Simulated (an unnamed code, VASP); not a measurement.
## Te3Se in VASP and in the unnamed code

File INCAR:

```
SYSTEM = Te3Se
PREC = Accurate ; ENCUT = 520
EDIFF = 1E-6 ; ISMEAR = -1
SIGMA = 0.02 ; LREAL = .False.
LASPH = .True. ; NELM = 80
ALGO = Normal ; ISIF = 2
LWAVE = .False. ; LCHARG = .False.
GGA = PE ; NBANDS = 34
```

File KPOINTS:

```
regular mesh
0
Gamma
  5 5 8
  0 0 0
```

The input POSCAR:

```
Te3Se
1.0
    7.8600859342      0.0000000000      0.0000000000
   -3.9300429671      6.8070340950      0.0000000000
    0.0000000000      0.0000000000      4.3021640000
Te Se
6 2
Direct
    0.1712600050      0.3425200100      0.2732441162
    0.1712600050      0.8287399950      0.2500000000
    0.6574799900      0.8287399950      0.2500000000
    0.8287399950      0.6574799900      0.7500000000
    0.8287399950      0.1712600050      0.7500000000
    0.3425200100      0.1712600050      0.7500000000
    0.3333333333      0.6666666667      0.7500000000
    0.6666666667      0.3333333333      0.2500000000
```

Input for the unnamed code:

```yaml
crystal:
  lattice:
    - [7.8600859342, 0.0, 0.0]
    - [-3.9300429671, 6.807034095, 0.0]
    - [0.0, 0.0, 4.302164]
  atoms:
    - { symbol: Te, position: [0.171260005, 0.34252001, 0.2732441162] }
    - { symbol: Te, position: [0.171260005, 0.828739995, 0.25] }
    - { symbol: Te, position: [0.65747999, 0.828739995, 0.25] }
    - { symbol: Te, position: [0.828739995, 0.65747999, 0.75] }
    - { symbol: Te, position: [0.828739995, 0.171260005, 0.75] }
    - { symbol: Te, position: [0.34252001, 0.171260005, 0.75] }
    - { symbol: Se, position: [0.3333333333, 0.6666666667, 0.75] }
    - { symbol: Se, position: [0.6666666667, 0.3333333333, 0.25] }
hamiltonian:
  xc: pbe
  pseudopotentials: { kind: paw }
kpoints:
  mp_grid: { grid: [5, 5, 8] }
scf:
  occupations: { method: fermi_dirac, width: 0.02 }
  convergence: { dr2_threshold: 1.0e-09 }
basis:
  ecutwfc: 600
output:
  forces: true
  stress: true
```

Alike in both runs: task single point; functional PBE; k mesh 5 × 5 × 8; occupations fermi-dirac, width 0.02 eV; no spin polarisation.

```csv
,VASP,unnamed code
version,VASP 6.6.1,unnamed code
potentials or method,"VASP PAW PBE potentials, release 64 (Te, Se), cutoff 520 eV","scalar-relativistic, plane waves, PAW"
valence electrons in the cell,48,128
```

```csv
,VASP,unnamed code,unnamed code less VASP
pressure (GPa),0.0,0.0,+0.05
"traceless stress, the component that is largest in VASP (GPa)",-0.65,-0.65,+0.001
rms of the force components (eV/Å),0.062,0.061,-0.0008
```

Atom by atom the forces differ by 0.001 eV/Å (rms over components). The functional is the same, so the differences come from potentials, cutoffs and numerics. VASP's potentials hold 48 valence electrons a cell and the unnamed code's 128, so a difference there can come from the potentials and not from the codes. The unnamed code's warnings: stress scf threshold loose.

Spin-orbit coupling is off throughout.

Run times:

- unnamed code: 62 s of wall time on 4 threads of an Intel Xeon Platinum 8259CL (Skylake/Cascade Lake), started by `dft run input.yaml --threads 4 --pin off --max-ram 14336MiB --backend cpu --events-out ev --progress --plain --runs-dir out`.

Each time is that of a single run on a host shared with other jobs, which can slow it. A run may also have computed things that aren't shown. The unnamed code was a development build. These times show the scale of the cost.
